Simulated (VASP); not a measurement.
# W (Im-3m) in VASP: further runs

The runs below take W through single point, relaxation of cell and atoms, with PBEsol.

All numbers are computed with VASP 6.6.1; they aren't measurements. Logs are shortened: lines on timing, memory, paths and dates and some standing lists are left out, and cuts for length are marked.

**1. The cell of the first run**

The structure is cubic, space group Im-3m (No. 229). Conventional cell: a = 3.154 Å, b = 3.154 Å, c = 3.154 Å, α = 90.00°, β = 90.00°, γ = 90.00°. W (site symmetry m-3m) has 14 W at 2.73 to 3.15 Å within 3.6 Å.

**2. Single point, PBEsol**

File INCAR:

```
SYSTEM = W
PREC = Accurate
ENCUT = 520
EDIFF = 1E-6
ISMEAR = 0
SIGMA = 0.1
LREAL = .False.
LASPH = .True.
NELM = 100
ALGO = Fast
ISIF = 2
LWAVE = .False.
LCHARG = .False.
GGA = PS
NBANDS = 13
```

File KPOINTS:

```
Automatic mesh
0
Gamma
  24 24 24
  0 0 0
```

File POSCAR:

```
W
1.0
   -1.5770502822      1.5770502822      1.5770502822
    1.5770502822     -1.5770502822      1.5770502822
    1.5770502822      1.5770502822     -1.5770502822
W
1
Direct
    0.0000000000      0.0000000000      0.0000000000
```

Potentials or basis: VASP PAW PBE potentials, release 64 (W_sv).

On the command line:

```
$ cat potpaw_PBE.64/W_sv/POTCAR > POTCAR
$ mpirun -np 1 vasp_std > vasp.out
```

OUTCAR:

```text
SYSTEM = W
   PREC = Accurate
   ENCUT = 520
   EDIFF = 1E-6
   ISMEAR = 0
   LREAL = .False.
   LASPH = .True.
   NELM = 100
   ISIF = 2
   GGA = PS

 ion  position               nearest neighbor table
   1  0.000  0.000  0.000-

  LATTYP: Found a body centered cubic cell.
 ALAT       =     3.1541005644

  Lattice vectors:

 A1 = (  -1.5770502822,   1.5770502822,   1.5770502822)
 A2 = (   1.5770502822,  -1.5770502822,   1.5770502822)
 A3 = (   1.5770502822,   1.5770502822,  -1.5770502822)

Analysis of symmetry for initial positions (statically):
=====================================================================
 Subroutine PRICEL returns:
 Original cell was already a primitive cell.

 Routine SETGRP: Setting up the symmetry group for a
 body centered cubic supercell.

 Subroutine GETGRP returns: Found 48 space group operations
 (whereof 48 operations were pure point group operations)
 out of a pool of 48 trial point group operations.

The static configuration has the point symmetry O_h .

Analysis of symmetry for dynamics (positions and initial velocities):
=====================================================================
 Subroutine PRICEL returns:
 Original cell was already a primitive cell.

 Routine SETGRP: Setting up the symmetry group for a
 body centered cubic supercell.

 Subroutine GETGRP returns: Found 48 space group operations
 (whereof 48 operations were pure point group operations)
 out of a pool of 48 trial point group operations.

The dynamic configuration has the point symmetry O_h .

 Subroutine INISYM returns: Found 48 space group operations
 (whereof 48 operations are pure point group operations),
 and found     1 'primitive' translations

----------------------------------------------------------------------------------------

                                     Primitive cell

  volume of cell :      15.6890

  direct lattice vectors                    reciprocal lattice vectors
    -1.577050282  1.577050282  1.577050282     0.000000000  0.317047596  0.317047596
     1.577050282 -1.577050282  1.577050282     0.317047596  0.000000000  0.317047596
     1.577050282  1.577050282 -1.577050282     0.317047596  0.317047596  0.000000000

  length of vectors
     2.731531215  2.731531215  2.731531215     0.448373010  0.448373010  0.448373010

  position of ions in fractional coordinates (direct lattice)
     0.000000000  0.000000000  0.000000000

  ion indices of the primitive-cell ions
   primitive index   ion index
                 1           1

----------------------------------------------------------------------------------------

 KPOINTS: Automatic mesh

Automatic generation of k-mesh.
 Grid dimensions read from file:
 generate k-points for:   24   24   24

 Generating k-lattice:

  Cartesian coordinates                     Fractional coordinates (reciprocal lattice)
     0.000000000  0.013210316  0.013210316     0.041666667  0.000000000  0.000000000
     0.013210316  0.000000000  0.013210316     0.000000000  0.041666667  0.000000000
     0.013210316  0.013210316  0.000000000     0.000000000  0.000000000  0.041666667

  Length of vectors
     0.018682209  0.018682209  0.018682209

  Shift w.r.t. Gamma in fractional coordinates (k-lattice)
     0.000000000  0.000000000  0.000000000

 Subroutine IBZKPT returns following result:
 ===========================================

 Found    413 irreducible k-points:

 Following reciprocal coordinates:
            Coordinates               Weight
  0.000000  0.000000  0.000000      1.000000
  0.041667  0.000000  0.000000     12.000000
  0.083333  0.000000  0.000000     12.000000
  0.125000  0.000000  0.000000     12.000000
  0.166667  0.000000  0.000000     12.000000
  0.208333  0.000000  0.000000     12.000000
[... 16 lines left out ...]
  0.416667  0.041667 -0.000000     48.000000
  0.458333  0.041667 -0.000000     48.000000
 [... further k-points ...]
   k-points           NKPTS =    413   k-points in BZ     NKDIM =    413   number of bands    NBANDS=     13
   number of dos      NEDOS =    301   number of ions     NIONS =      1
   total plane-waves  NPLWV =   8000
   dimension x,y,z NGX =    20 NGY =   20 NGZ =   20
   dimension x,y,z NGXF=    40 NGYF=   40 NGZF=   40
   ions per type =               1
   NGX,Y,Z   is equivalent  to a cutoff of  12.17, 12.17, 12.17 a.u.
   NGXF,Y,Z  is equivalent  to a cutoff of  24.34, 24.34, 24.34 a.u.
 SYSTEM =  W
   PREC   = accura    normal or accurate (medium, high low for compatibility)
   ISTART =      0    job   : 0-new  1-cont  2-samecut
   ICHARG =      2    charge: 1-file 2-atom 10-const
   ISPIN  =      1    spin polarized calculation?
   LNONCOLLINEAR =      F non collinear calculations
   LSORBIT =      F    spin-orbit coupling
   LASPH  =      T    aspherical Exc in radial PAW
   ENCUT  =  520.0 eV  38.22 Ry    6.18 a.u.   5.08  5.08  5.08*2*pi/ulx,y,z
   NELM   =    100;   NELMIN=  2; NELMDL= -5     # of ELM steps
   EDIFF  = 0.1E-05   stopping-criterion for ELM
   LREAL  =      F    real-space projection
   EDIFFG = 0.1E-04   stopping-criterion for IOM
   NSW    =      0    number of steps for IOM
   IBRION =     -1    ionic relax: 0-MD 1-quasi-New 2-CG
   NFREE  =      0    steps in history (QN), initial steepest desc. (CG)
   ISIF   =      2    stress and relaxation
   ISYM   =      2    0-nonsym 1-usesym 2-fastsym
   POTIM  = 0.5000    time-step for ionic-motion
   TEBEG  =    0.0;   TEEND  =   0.0 temperature during run
   PSTRESS=    0.0 pullay stress
   NELECT =      14.0000    total number of electrons
   NUPDOWN=      -1.0000    fix difference up-down
   EMIN   =  10.00;   EMAX   =-10.00  energy-range for DOS
   EFERMI =   0.00;   METHOD = LEGACY
   ISMEAR =     0;   SIGMA  =   0.10  broadening in eV -4-tet -1-fermi 0-gaus
   EFERMI_NEDOS =   21; number of points for ismear=-14 and -15
   IALGO  =     68    algorithm
   IMIX   =      4    mixing-type and parameters
     AMIX     =   0.40;   BMIX     =  1.00
     AMIX_MAG =   1.60;   BMIX_MAG =  1.00
  volume/ion in A,a.u.               =      15.69       105.87
  Fermi-wavevector in a.u.,A,eV,Ry     =   1.576106  2.978408 33.798352  2.484109
  Thomas-Fermi vector in A             =   2.676989
   LORBIT       =      0    0 simple, 1 ext, 2 COOP (PROOUT), +10 PAW based schemes
   GGA     = PS    functional components
   LHFCALC =     F    Hartree Fock is set to
   AEXX    =    0.0000 exact exchange contribution
   IVDW    =     0    specifies the selected vdW correction
   LEPSILON=     F    determine dielectric tensor
   LRPA    =     F    only Hartree local field effects (RPA)
 non-spin polarized calculation
 RMM-DIIS sequential band-by-band and
 Gauss-broadening in eV      SIGMA  =   0.10
  energy-cutoff  :      520.00
  volume of cell :       15.69
 maximum number of plane-waves:       438
   NGX = 11   NGY = 11   NGZ = 11

 number of electron      14.0000005 magnetization

 Free energy of the ion-electron system (eV)
  ---------------------------------------------------
  ext. energy  EPLUGINS =         0.00000000
  ---------------------------------------------------
  free energy    TOTEN  =       -13.80737111 eV

  energy without entropy =      -13.80538239  energy(sigma->0) =      -13.80637675

 E-fermi :  11.4685     XC(G=0): -13.8197

 val. band max:       11.4676447737   @ k =  -0.2917   0.3333   0.1667
 cond. band min:      11.4730307260   @ k =  -0.2500   0.2500   0.1250
 fundamental gap:      0.0053859523
 Fermi energy:        11.4684626633

 k-point     1 :       0.0000    0.0000    0.0000
  band No.  band energies     occupation
      1     -62.7102      2.00000
      2     -26.2521      2.00000
      3     -26.2521      2.00000
      4     -26.2521      2.00000
      5       1.7142      2.00000
      6      10.1711      2.00000
      7      10.1711      2.00000
      8      10.1711      2.00000
      9      13.6841      0.00000
     10      13.6841      0.00000
     11      25.9897      0.00000
     12      25.9897      0.00000
     13      25.9897      0.00000

 k-point     2 :       0.0417    0.0000    0.0000
  band No.  band energies     occupation
      1     -62.7078      2.00000
      2     -26.2769      2.00000
      3     -26.2598      2.00000
      4     -26.2522      2.00000
      5       1.8002      2.00000
      6      10.1181      2.00000
      7      10.1602      2.00000
      8      10.2538      2.00000
      9      13.5959      0.00000
     10      13.6843      0.00000
     11      26.0649      0.00000
     12      26.1355      0.00000
     13      26.2069      0.00000

 k-point     3 :       0.0833    0.0000    0.0000
  band No.  band energies     occupation
      1     -62.7008      2.00000
      2     -26.3492      2.00000
      3     -26.2823      2.00000
      4     -26.2526      2.00000
      5       2.0527      2.00000
      6       9.9667      2.00000
      7      10.1179      2.00000
      8      10.5002      2.00000
      9      13.3768      0.00000
     10      13.6875      0.00000
     11      26.2718      0.00000
     12      26.5650      0.00000
     13      26.8044      0.00000

 k-point     4 :       0.1250    0.0000    0.0000
  band No.  band energies     occupation
      1     -62.6897      2.00000
      2     -26.4627      2.00000
      3     -26.3179      2.00000
      4     -26.2532      2.00000
      5       2.4548      2.00000
      6       9.7365      2.00000
      7      10.0213      2.00000
      8      10.9058      2.00000
      9      13.1344      0.00000
     10      13.7003      0.00000
     11      26.5456      0.00000
     12      27.2570      0.00000
     13      27.6267      0.00000

 k-point     5 :       0.1667    0.0000    0.0000
  band No.  band energies     occupation
      1     -62.6751      2.00000
      2     -26.6083      2.00000
      3     -26.3639      2.00000
      4     -26.2540      2.00000
      5       2.9761      2.00000
      6       9.4538      2.00000
      7       9.8586      2.00000
      8      11.4628      1.06408
      9      12.9767      0.00000
     10      13.7314      0.00000
     11      26.7528      0.00000
     12      28.1824      0.00000
     13      28.3965      0.00000
[... 257 lines left out ...]
 k-point    22 :       0.3750    0.0417    0.0000
  band No.  band energies     occupation
      1     -62.5830      2.00000
      2     -27.4574      2.00000
      3     -26.6488      2.00000
      4     -26.2691      2.00000
      5       5.1584      2.00000
      6       8.0103      2.00000
      7      10.7675      2.00000
      8      13.6133      0.00000
      9      14.4284      0.00000
     10      16.4418      0.00000
     11      23.7111      0.00000
     12      24.1442      0.00000
     13      30.1728      0.00000

 k-point    23 :       0.4167    0.0417   -0.0000
  band No.  band energies     occupation
      1     -62.5738      2.00000
      2     -27.5372      2.00000
      3     -26.6771      2.00000
      4     -26.2697      2.00000
      5       5.1505      2.00000
      6       7.8868      2.00000
      7      11.4395      1.31824
      8      13.6382      0.00000
      9      14.5721      0.00000
     10      17.2404      0.00000
     11      23.0697      0.00000
     12      23.4220      0.00000
     13      29.0514      0.00000

 k-point    24 :       0.4583    0.0417   -0.0000
  band No.  band energies     occupation
      1     -62.5690      2.00000
      2     -27.5782      2.00000
      3     -26.6917      2.00000
      4     -26.2700      2.00000
      5       5.1322      2.00000
      6       7.8241      2.00000
      7      11.9083      0.00000
      8      13.5728      0.00000
      9      14.6683      0.00000
     10      17.7141      0.00000
     11      22.6187      0.00000
     12      23.1268      0.00000
     13      28.4133      0.00000

 [... further k-points ...]

------------------------ aborting loop because EDIFF is reached ----------------------------------------

  FORCE on cell =-STRESS in cart. coord.  units (eV):
  Direction    XX          YY          ZZ          XY          YZ          ZX
  --------------------------------------------------------------------------------------
  -------------------------------------------------------------------------------------
  Total        0.0624473      0.0624473      0.0624473      0.0000000      0.0000000     -0.0000000
  in kB        6.3771600      6.3771600      6.3771600      0.0000000      0.0000000     -0.0000000
  external PRESSURE =       6.3771600 kB  Pullay stress =       0.0000000 kB

 VOLUME and BASIS-vectors are now :
 -----------------------------------------------------------------------------
  energy-cutoff  :      520.00
  volume of cell :       15.69
      direct lattice vectors                 reciprocal lattice vectors
    -1.577050282  1.577050282  1.577050282     0.000000000  0.317047596  0.317047596
     1.577050282 -1.577050282  1.577050282     0.317047596  0.000000000  0.317047596
     1.577050282  1.577050282 -1.577050282     0.317047596  0.317047596  0.000000000

 POSITION                                       TOTAL-FORCE (eV/Angst)
 -----------------------------------------------------------------------------------
      0.00000      0.00000      0.00000         0.000000     -0.000000      0.000000
 -----------------------------------------------------------------------------------
    total drift:                                0.000000     -0.000000      0.000000

  FREE ENERGIE OF THE ION-ELECTRON SYSTEM (eV)
  ---------------------------------------------------
  free  energy   TOTEN  =       -13.8073711059 eV

  energy  without entropy=      -13.8053823897  energy(sigma->0) =      -13.80637675
```

Wall time 24 s (1 thread of Intel Xeon 6975P-C (Granite Rapids), shared host); peak memory 0.19 GiB.

What came out:

```
Free energy            : -13.8074 eV
Pressure               : 0.6 GPa
Band gap on the k mesh : zero (bands 7 and 8 overlap by 6.51 eV)
```

Caveat: the PAW data sets were made with another functional, which shifts forces and pressure a little; spin-orbit coupling is left out, which moves the levels of the heavy elements.

**3. Relaxation of cell and atoms, PBEsol**

This run uses another cell than the first one, of 15.93 Å³/atom.

File INCAR:

```
PREC = Accurate
ENCUT = 600
EDIFF = 1E-6
ISMEAR = 0
SIGMA = 0.1
LREAL = F
LASPH = T
NELM = 100
ALGO = Fast
ISIF = 3
LWAVE = F
LCHARG = F
GGA = PS
IBRION = 2
NSW = 80
EDIFFG = -0.003
```

File KPOINTS:

```
Automatic mesh
0
Gamma
  24 24 24
```

File POSCAR:

```
W
1.0
   -1.5850000000      1.5850000000      1.5850000000
    1.5850000000     -1.5850000000      1.5850000000
    1.5850000000      1.5850000000     -1.5850000000
W
1
Direct
    0.0000000000      0.0000000000      0.0000000000
```

Potentials or basis: VASP PAW PBE potentials, release 64 (W_sv).

On the command line:

```
$ cat potpaw_PBE.64/W_sv/POTCAR > POTCAR
$ mpirun -np 1 vasp_std > vasp.out
```

Wall time 70 s (1 thread of Intel Xeon 6975P-C (Granite Rapids), shared host); peak memory 0.22 GiB.

The run converged. Its results:

```yaml
Free_energy: -13.8076 eV
Relaxed_volume: 15.72 Å³/atom
Relaxed_cell: a = 2.733 Å, b = 2.733 Å, c = 2.733 Å, α = 109.47°, β = 109.47°, γ = 109.47°
Space_group_after_relaxing_to_0.1_Å: Im-3m (No. 229)
Energy_gained_by_relaxing: 2.6 meV/atom
Ionic_steps: 4
Pressure_after_relaxing: 0.0 GPa
Band_gap_on_the_k_mesh: zero (bands 7 and 8 overlap by 6.49 eV)
```

The path:
```csv
step,energy change (eV),largest force (eV/Å),pressure (GPa),volume (Å³)
1,0.0000,0.0000,-3.97,15.93
2,0.0305,0.0000,15.94,15.03
3,-0.0026,0.0000,-0.16,15.73
4,-0.0026,0.0000,0.00,15.72
```

Final structure:
```
W
1.0
    -1.57816    1.57816    1.57816
     1.57816   -1.57816    1.57816
     1.57816    1.57816   -1.57816
W
1
Direct
  0.00000 0.00000 0.00000
```

Levels at points of the mesh, in eV from the Fermi level:
```tsv
k point	band 5	band 6	band 7	band 8	band 9	band 10
(0.00, 0.00, 0.00)	-9.74	-1.29	-1.29	-1.29	2.21	2.21
(0.50, 0.00, 0.00)	-6.39	-3.66	0.68	2.11	3.10	6.20
(0.50, 0.50, 0.50)	-5.96	-5.96	5.19	5.19	5.19	8.28
```

Caveat: the PAW data sets were made with another functional, which shifts forces and pressure a little; spin-orbit coupling is left out, which moves the levels of the heavy elements.
